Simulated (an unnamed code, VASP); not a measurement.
# Two plane-wave programs on Sn2TeS

The input POSCAR:

```
Sn2TeS
1.0
    4.3810398211      0.0000000000      0.0000000000
    0.0000000000      4.3810398211      0.0000000000
    0.0000000000      0.0000000000      6.1499981106
S Sn Te
1 2 1
Direct
    0.0000000000      0.0000000000      0.0000000000
    0.0000000000      0.0000000000      0.5000000000
    0.5000000000      0.5000000000      0.0000000000
    0.5000000000      0.5000000000      0.5000000000
```

Contents of INCAR.step1:

```
SYSTEM = Sn2TeS
PREC = Accurate
ENCUT = 520
ISMEAR = -1
SIGMA = 0.02
LREAL = .FALSE.
LASPH = .TRUE.
NELM = 100
NBANDS = 28
GGA = PE
ALGO = Normal
EDIFF = 1E-4
LWAVE = .TRUE.
LCHARG = .FALSE.
```

The input INCAR.step2:

```
SYSTEM = Sn2TeS
PREC = Accurate
ENCUT = 520
EDIFF = 1E-6
ISMEAR = -1
SIGMA = 0.02
LREAL = .FALSE.
LASPH = .TRUE.
NELM = 100
ALGO = Normal
ISIF = 2
LWAVE = .FALSE.
LCHARG = .FALSE.
METAGGA = R2SCAN
LMIXTAU = .TRUE.
NBANDS = 28
ISTART = 1
```

The input KPOINTS:

```
Automatic mesh
0
G
  6 6 4
  0 0 0
```

Input for the unnamed code:

```yaml
crystal:
  lattice:
    - [4.3810398211, 0.0, 0.0]
    - [0.0, 4.3810398211, 0.0]
    - [0.0, 0.0, 6.1499981106]
  atoms:
    - { symbol: S, position: [0.0, 0.0, 0.0] }
    - { symbol: Sn, position: [0.0, 0.0, 0.5] }
    - { symbol: Te, position: [0.5, 0.5, 0.5] }
    - { symbol: Sn, position: [0.5, 0.5, 0.0] }
kpoints:
  mp_grid: { grid: [6, 6, 4] }
  band_path:
    path:
      - [0.0, 0.0, 0.0]
      - [0.0, 0.5, 0.0]
      - [0.5, 0.5, 0.0]
      - [0.0, 0.0, 0.5]
      - [0.0, 0.5, 0.5]
      - [0.5, 0.5, 0.5]
      - [0.0, 0.45, 0.5]
      - [-0.062744, -0.5, 0.464111]
    npoints: 1
hamiltonian:
  xc: r2scan
scf:
  occupations: { method: fermi_dirac, width: 0.02 }
  n_extra_bands: 5
output:
  forces: true
  stress: true
  eigenvalues: true
  write_density: true
  write_potential: true
  elf: true
  volumetric_format: npy
```

Change from the starting cell: biaxial_xy strain +1.4%.

Alike in both runs: task single point; functional r2SCAN; k mesh 6 × 6 × 4; occupations fermi-dirac, width 0.02 eV; no spin polarisation.

|  | VASP | unnamed code |
| --- | --- | --- |
| version | VASP 6.6.1 | unnamed code |
| potentials or method | VASP PAW PBE potentials, release 64 (S, Sn_d, Te) | plane waves, PAW |
| plane-wave cutoff (eV) | 520 | 500 |
| valence electrons in the cell | 40 | 50 |

```csv
,VASP,unnamed code,unnamed code less VASP
pressure (GPa),-1.3,-1.3,0.00
```

VASP's potentials were made for PBE, not for r2SCAN. VASP's potentials hold 40 valence electrons a cell and the unnamed code's 50, so a difference there can come from the potentials and not from the codes.

Neither program's run includes spin-orbit coupling.

How long it took:

- unnamed code: 11 s of wall time on 4 threads of an Arm Neoverse N1, started by `dft run input.yaml --threads 4 --pin off --max-ram 3686MiB --backend cpu --events-out ev --progress --plain --runs-dir out`.

Each run was timed once on a host shared with other jobs, which can slow it. A time includes anything else that the run computed. The unnamed code was a development build.
